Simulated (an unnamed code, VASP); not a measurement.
## Mn3SnH: VASP beside the unnamed code

Contents of INCAR:

```
ALGO = Normal
EDIFF = 1E-7
EDIFFG = -0.05
ENCUT = 600
IBRION = 2
ISIF = 3
ISMEAR = -1
ISPIN = 2
LASPH = T
LCHARG = F
LMAXMIX = 4
LORBIT = 11
LREAL = F
LWAVE = F
MAGMOM = 4 4 4 0 0
NELM = 150
NSW = 100
PREC = Accurate
SIGMA = 0.1
```

File KPOINTS:

```
k-points
0
Gamma
  5 5 5
```

The input POSCAR:

```
Mn3SnH
1.0
    4.0038990000      0.0000000000      0.0000000000
    0.0000000000      4.0038990000      0.0000000000
    0.0000000000      0.0000000000      4.0038990000
Mn Sn H
3 1 1
Direct
    0.5000000000      0.0000000000      0.0000000000
    0.0000000000      0.5000000000      0.0000000000
    0.0000000000      0.0000000000      0.5000000000
    0.5000000000      0.5000000000      0.5000000000
    0.0000000000      0.0000000000      0.0000000000
```

Input for the unnamed code:

```yaml
crystal:
  lattice:
    - [4.003899, 0.0, 0.0]
    - [0.0, 4.003899, 0.0]
    - [0.0, 0.0, 4.003899]
  atoms:
    - { symbol: Mn, position: [0.5, 0.0, 0.0] }
    - { symbol: Mn, position: [0.0, 0.5, 0.0] }
    - { symbol: Mn, position: [0.0, 0.0, 0.5] }
    - { symbol: Sn, position: [0.5, 0.5, 0.5] }
    - { symbol: H, position: [0.0, 0.0, 0.0] }
kpoints:
  mp_grid:
    grid: [5, 5, 5]
hamiltonian:
  xc: lda
  dispersion: none
magnetization:
  spin_polarized: true
  per_species:
    Mn: 4.0
scf:
  occupations:
    method: fermi_dirac
    width: 0.1
relax:
  f_tol: 0.05
  max_steps: 100
  cell: {}
```

Alike in both runs: task relaxation of cell and atoms; functional LDA; k mesh 5 × 5 × 5; occupations fermi-dirac, width 0.1 eV; collinear spin.

|  | VASP | unnamed code |
| --- | --- | --- |
| version | VASP 6.6.1 | unnamed code |
| potentials or method | VASP PAW LDA potentials, release 64 (Mn_pv, Sn_d, H) | plane waves, PAW |
| plane-wave cutoff (eV) | 600 | 420 |
| valence electrons in the cell | 54 | 60 |

|  | VASP | unnamed code | unnamed code less VASP |
| --- | --- | --- | --- |
| net moment per atom (μB) | 1.16 | 1.18 | +0.023 |
| size of the moment on the site where the two differ most (μB) | 1.90 | 1.66 | -0.238 |
| relaxed volume (Å³/atom) | 10.60 | 10.62 | +0.015 |
| relaxed length of the cell vector where the two differ most in proportion (Å) | 3.757 | 3.759 | +0.0018 |

LDA's correlation is that of Perdew and Zunger in VASP and of Perdew and Wang (1992) in the unnamed code. Site moments also hang on the region over which each program counts them. VASP's potentials hold 54 valence electrons a cell and the unnamed code's 60, so a difference there can come from the potentials and not from the codes.

Noted on VASP's run: the volume moved by over 15 %.
